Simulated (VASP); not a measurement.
# BaZrO3 (Pm-3m) in VASP: single point with PBEsol

Aim: the single point of BaZrO3 with PBEsol.

Everything below comes from runs of VASP 6.6.1. Logs are shortened: lines on timing, memory, paths and dates and some standing lists are left out, and cuts for length are marked.

### Step 1. The cell of the first run

Symmetry: Pm-3m, No. 221, cubic system. The conventional cell has a = 4.181 Å, b = 4.181 Å, c = 4.181 Å, α = 90.00°, β = 90.00°, γ = 90.00°. Within 3.9 Å of Ba (site symmetry m-3m) lie 12 O at 2.96 Å and 8 Zr at 3.62 Å. Zr (site symmetry m-3m) has 6 O at 2.09 Å within 2.8 Å. O (site symmetry 4/mmm) has 2 Zr at 2.09 Å within 2.8 Å.

### Step 2. Single point, PBEsol

INCAR reads:

```
SYSTEM = BaZrO3
  PREC = Accurate
  ENCUT = 600
  EDIFF = 1E-6
  ISMEAR = 0
  SIGMA = 0.02
  LREAL = .False.
  LASPH = .True.
  NELM = 120
  ALGO = Normal
  ISIF = 2
  LWAVE = .False.
  LCHARG = .False.
  GGA = PS
  NBANDS = 28
  GGA_COMPAT = .False.
```

KPOINTS reads:

```
regular mesh
0
Gamma
  6 6 6
  0 0 0
```

POSCAR reads:

```
BaZrO3
1.0
    4.1807189696      0.0000000000      0.0000000000
    0.0000000000      4.1807189696      0.0000000000
    0.0000000000      0.0000000000      4.1807189696
Ba Zr O
1 1 3
Direct
    0.0000000000      0.0000000000      0.0000000000
    0.5000000000      0.5000000000      0.5000000000
    0.5000000000      0.5000000000      0.0000000000
    0.0000000000      0.5000000000      0.5000000000
    0.5000000000      0.0000000000      0.5000000000
```

Potentials or basis: VASP PAW PBE potentials, release 64 (Ba_sv, Zr_sv, O).

The run is started by

```console
> cat potpaw_PBE.64/Ba_sv/POTCAR potpaw_PBE.64/Zr_sv/POTCAR potpaw_PBE.64/O/POTCAR > POTCAR
> mpirun -np 1 vasp_std > vasp.out
```

OUTCAR:

```text
SYSTEM = BaZrO3
   PREC = Accurate
   ENCUT = 600
   EDIFF = 1E-6
   ISMEAR = 0
   LREAL = .False.
   LASPH = .True.
   NELM = 120
   ISIF = 2
   GGA = PS

 ion  position               nearest neighbor table
   1  0.000  0.000  0.000-   3 2.96   4 2.96   5 2.96   4 2.96   5 2.96   3 2.96   4 2.96   4 2.96
                             3 2.96   5 2.96   5 2.96   3 2.96   2 3.62   2 3.62   2 3.62   2 3.62
   2  0.500  0.500  0.500-   3 2.09   4 2.09   5 2.09   3 2.09   5 2.09   4 2.09   1 3.62   1 3.62
                             1 3.62   1 3.62   1 3.62   1 3.62   1 3.62   1 3.62
   3  0.500  0.500  0.000-   2 2.09   2 2.09   1 2.96   1 2.96   1 2.96   1 2.96
   4  0.000  0.500  0.500-   2 2.09   2 2.09   1 2.96   1 2.96   1 2.96   1 2.96
   5  0.500  0.000  0.500-   2 2.09   2 2.09   1 2.96   1 2.96   1 2.96   1 2.96

  LATTYP: Found a simple cubic cell.
 ALAT       =     4.1807189696

  Lattice vectors:

 A1 = (   4.1807189696,   0.0000000000,   0.0000000000)
 A2 = (   0.0000000000,   4.1807189696,   0.0000000000)
 A3 = (   0.0000000000,   0.0000000000,   4.1807189696)

Analysis of symmetry for initial positions (statically):
=====================================================================
 Subroutine PRICEL returns:
 Original cell was already a primitive cell.

 Routine SETGRP: Setting up the symmetry group for a
 simple cubic supercell.

 Subroutine GETGRP returns: Found 48 space group operations
 (whereof 48 operations were pure point group operations)
 out of a pool of 48 trial point group operations.

The static configuration has the point symmetry O_h .

Analysis of symmetry for dynamics (positions and initial velocities):
=====================================================================
 Subroutine PRICEL returns:
 Original cell was already a primitive cell.

 Routine SETGRP: Setting up the symmetry group for a
 simple cubic supercell.

 Subroutine GETGRP returns: Found 48 space group operations
 (whereof 48 operations were pure point group operations)
 out of a pool of 48 trial point group operations.

The dynamic configuration has the point symmetry O_h .

 Subroutine INISYM returns: Found 48 space group operations
 (whereof 48 operations are pure point group operations),
 and found     1 'primitive' translations

----------------------------------------------------------------------------------------

                                     Primitive cell

  volume of cell :      73.0723

  direct lattice vectors                    reciprocal lattice vectors
     4.180718970  0.000000000  0.000000000     0.239193308  0.000000000  0.000000000
     0.000000000  4.180718970  0.000000000     0.000000000  0.239193308  0.000000000
     0.000000000  0.000000000  4.180718970     0.000000000  0.000000000  0.239193308

  length of vectors
     4.180718970  4.180718970  4.180718970     0.239193308  0.239193308  0.239193308

  position of ions in fractional coordinates (direct lattice)
     0.000000000  0.000000000  0.000000000
     0.500000000  0.500000000  0.500000000
     0.500000000  0.500000000  0.000000000
     0.000000000  0.500000000  0.500000000
     0.500000000  0.000000000  0.500000000

  ion indices of the primitive-cell ions
   primitive index   ion index
                 1           1
                 2           2
                 3           3
                 4           4
                 5           5

----------------------------------------------------------------------------------------

 KPOINTS: regular mesh

Automatic generation of k-mesh.
 Grid dimensions read from file:
 generate k-points for:    6    6    6

 Generating k-lattice:

  Cartesian coordinates                     Fractional coordinates (reciprocal lattice)
     0.039865551  0.000000000  0.000000000     0.166666667  0.000000000  0.000000000
     0.000000000  0.039865551  0.000000000     0.000000000  0.166666667  0.000000000
     0.000000000  0.000000000  0.039865551     0.000000000  0.000000000  0.166666667

  Length of vectors
     0.039865551  0.039865551  0.039865551

  Shift w.r.t. Gamma in fractional coordinates (k-lattice)
     0.000000000  0.000000000  0.000000000

 Subroutine IBZKPT returns following result:
 ===========================================

 Found     20 irreducible k-points:

 Following reciprocal coordinates:
            Coordinates               Weight
  0.000000  0.000000  0.000000      1.000000
  0.166667  0.000000  0.000000      6.000000
  0.333333  0.000000  0.000000      6.000000
  0.500000  0.000000  0.000000      3.000000
  0.166667  0.166667  0.000000     12.000000
  0.333333  0.166667  0.000000     24.000000
[... 12 lines left out ...]
  0.500000  0.500000  0.333333      6.000000
  0.500000  0.500000  0.500000      1.000000
   k-points           NKPTS =     20   k-points in BZ     NKDIM =     20   number of bands    NBANDS=     28
   number of dos      NEDOS =    301   number of ions     NIONS =      5
   total plane-waves  NPLWV =  46656
   dimension x,y,z NGX =    36 NGY =   36 NGZ =   36
   dimension x,y,z NGXF=    72 NGYF=   72 NGZF=   72
   ions per type =               1   1   3
   NGX,Y,Z   is equivalent  to a cutoff of  14.32, 14.32, 14.32 a.u.
   NGXF,Y,Z  is equivalent  to a cutoff of  28.63, 28.63, 28.63 a.u.
 SYSTEM =  BaZrO3
   PREC   = accura    normal or accurate (medium, high low for compatibility)
   ISTART =      0    job   : 0-new  1-cont  2-samecut
   ICHARG =      2    charge: 1-file 2-atom 10-const
   ISPIN  =      1    spin polarized calculation?
   LNONCOLLINEAR =      F non collinear calculations
   LSORBIT =      F    spin-orbit coupling
   LASPH  =      T    aspherical Exc in radial PAW
   ENCUT  =  600.0 eV  44.10 Ry    6.64 a.u.   8.35  8.35  8.35*2*pi/ulx,y,z
   NELM   =    120;   NELMIN=  2; NELMDL= -5     # of ELM steps
   EDIFF  = 0.1E-05   stopping-criterion for ELM
   LREAL  =      F    real-space projection
   EDIFFG = 0.1E-04   stopping-criterion for IOM
   NSW    =      0    number of steps for IOM
   IBRION =     -1    ionic relax: 0-MD 1-quasi-New 2-CG
   NFREE  =      0    steps in history (QN), initial steepest desc. (CG)
   ISIF   =      2    stress and relaxation
   ISYM   =      2    0-nonsym 1-usesym 2-fastsym
   POTIM  = 0.5000    time-step for ionic-motion
   TEBEG  =    0.0;   TEEND  =   0.0 temperature during run
   PSTRESS=    0.0 pullay stress
   NELECT =      40.0000    total number of electrons
   NUPDOWN=      -1.0000    fix difference up-down
   EMIN   =  10.00;   EMAX   =-10.00  energy-range for DOS
   EFERMI =   0.00;   METHOD = LEGACY
   ISMEAR =     0;   SIGMA  =   0.02  broadening in eV -4-tet -1-fermi 0-gaus
   EFERMI_NEDOS =   21; number of points for ismear=-14 and -15
   IALGO  =     38    algorithm
   IMIX   =      4    mixing-type and parameters
     AMIX     =   0.40;   BMIX     =  1.00
     AMIX_MAG =   1.60;   BMIX_MAG =  1.00
  volume/ion in A,a.u.               =      14.61        98.62
  Fermi-wavevector in a.u.,A,eV,Ry     =   1.339195  2.530712 24.401281  1.793444
  Thomas-Fermi vector in A             =   2.467606
   LORBIT       =      0    0 simple, 1 ext, 2 COOP (PROOUT), +10 PAW based schemes
   GGA     = PS    functional components
   LHFCALC =     F    Hartree Fock is set to
   AEXX    =    0.0000 exact exchange contribution
   IVDW    =     0    specifies the selected vdW correction
   LEPSILON=     F    determine dielectric tensor
   LRPA    =     F    only Hartree local field effects (RPA)
 non-spin polarized calculation
 Gauss-broadening in eV      SIGMA  =   0.02
  energy-cutoff  :      600.00
  volume of cell :       73.07
 maximum number of plane-waves:      2469
 NGX is ok and might be reduce to    36
   NGX = 17   NGY = 17   NGZ = 17

 number of electron      40.0000005 magnetization

 Free energy of the ion-electron system (eV)
  ---------------------------------------------------
  ext. energy  EPLUGINS =         0.00000000
  ---------------------------------------------------
  free energy    TOTEN  =       -43.62714224 eV

  energy without entropy =      -43.62714224  energy(sigma->0) =      -43.62714224

 E-fermi :   3.9339     XC(G=0): -11.0601

 val. band max:        3.6875573517   @ k =   0.5000   0.5000   0.5000
 cond. band min:       6.8108313932   @ k =   0.0000   0.0000   0.0000
 fundamental gap:      3.1232740415
 Fermi energy:         3.9338917048

 k-point     1 :       0.0000    0.0000    0.0000
  band No.  band energies     occupation
      1     -43.1401      2.00000
      2     -21.5295      2.00000
      3     -21.3613      2.00000
      4     -21.3613      2.00000
      5     -21.3613      2.00000
      6     -12.6145      2.00000
[... 20 lines left out ...]
     27      11.2353      0.00000
     28      11.2353      0.00000

 k-point     2 :       0.1667    0.0000    0.0000
  band No.  band energies     occupation
      1     -43.1392      2.00000
      2     -21.6030      2.00000
      3     -21.3594      2.00000
      4     -21.3594      2.00000
      5     -21.3387      2.00000
      6     -12.6243      2.00000
[... 20 lines left out ...]
     27      11.2366      0.00000
     28      11.9084      0.00000

 k-point     3 :       0.3333    0.0000    0.0000
  band No.  band energies     occupation
      1     -43.1374      2.00000
      2     -21.7344      2.00000
      3     -21.3556      2.00000
      4     -21.3556      2.00000
      5     -21.3034      2.00000
      6     -12.7380      2.00000
[... 20 lines left out ...]
     27      11.2856      0.00000
     28      11.4819      0.00000

 k-point     4 :       0.5000    0.0000    0.0000
  band No.  band energies     occupation
      1     -43.1365      2.00000
      2     -21.7960      2.00000
      3     -21.3537      2.00000
      4     -21.3537      2.00000
      5     -21.2872      2.00000
      6     -12.8017      2.00000
[... 454 lines left out ...]
     27      11.9658      0.00000
     28      12.6779      0.00000

 k-point    19 :       0.5000    0.5000    0.3333
  band No.  band energies     occupation
      1     -43.1304      2.00000
      2     -21.6096      2.00000
      3     -21.6096      2.00000
      4     -21.5447      2.00000
      5     -21.4006      2.00000
      6     -11.6456      2.00000
[... 20 lines left out ...]
     27      12.2368      0.00000
     28      13.0300      0.00000

 k-point    20 :       0.5000    0.5000    0.5000
  band No.  band energies     occupation
      1     -43.1295      2.00000
      2     -21.6069      2.00000
      3     -21.6069      2.00000
      4     -21.6069      2.00000
      5     -21.3909      2.00000
      6     -11.3479      2.00000
[... 20 lines left out ...]
     27      12.9037      0.00000
     28      12.9037      0.00000

------------------------ aborting loop because EDIFF is reached ----------------------------------------

  FORCE on cell =-STRESS in cart. coord.  units (eV):
  Direction    XX          YY          ZZ          XY          YZ          ZX
  --------------------------------------------------------------------------------------
  -------------------------------------------------------------------------------------
  Total        0.4693948      0.4693948      0.4693948     -0.0000000      0.0000000      0.0000000
  in kB       10.2919089     10.2919089     10.2919089     -0.0000000      0.0000000      0.0000000
  external PRESSURE =      10.2919089 kB  Pullay stress =       0.0000000 kB

 VOLUME and BASIS-vectors are now :
 -----------------------------------------------------------------------------
  energy-cutoff  :      600.00
  volume of cell :       73.07
      direct lattice vectors                 reciprocal lattice vectors
     4.180718970  0.000000000  0.000000000     0.239193308  0.000000000  0.000000000
     0.000000000  4.180718970  0.000000000     0.000000000  0.239193308  0.000000000
     0.000000000  0.000000000  4.180718970     0.000000000  0.000000000  0.239193308

 POSITION                                       TOTAL-FORCE (eV/Angst)
 -----------------------------------------------------------------------------------
      0.00000      0.00000      0.00000         0.000000      0.000000      0.000000
      2.09036      2.09036      2.09036         0.000000      0.000000      0.000000
      2.09036      2.09036      0.00000         0.000000      0.000000      0.000000
      0.00000      2.09036      2.09036         0.000000      0.000000      0.000000
      2.09036      0.00000      2.09036         0.000000      0.000000      0.000000
 -----------------------------------------------------------------------------------
    total drift:                                0.000000      0.000000      0.000000

  FREE ENERGIE OF THE ION-ELECTRON SYSTEM (eV)
  ---------------------------------------------------
  free  energy   TOTEN  =       -43.6271422430 eV

  energy  without entropy=      -43.6271422430  energy(sigma->0) =      -43.62714224
```

It took 53 s on 1 thread of Intel Xeon Platinum 8488C (Sapphire Rapids), shared host; peak memory 0.23 GiB.

What came out:

| Quantity | Value |
| --- | --- |
| Free energy | -43.6271 eV |
| Pressure | 1.0 GPa |
| Band gap on the k mesh | 3.12 eV (least direct gap 3.34 eV) |

Caveat: the PAW data sets were made with another functional, which shifts forces and pressure a little; spin-orbit coupling is left out, which moves the levels of the heavy elements. A k mesh can miss the band edges.
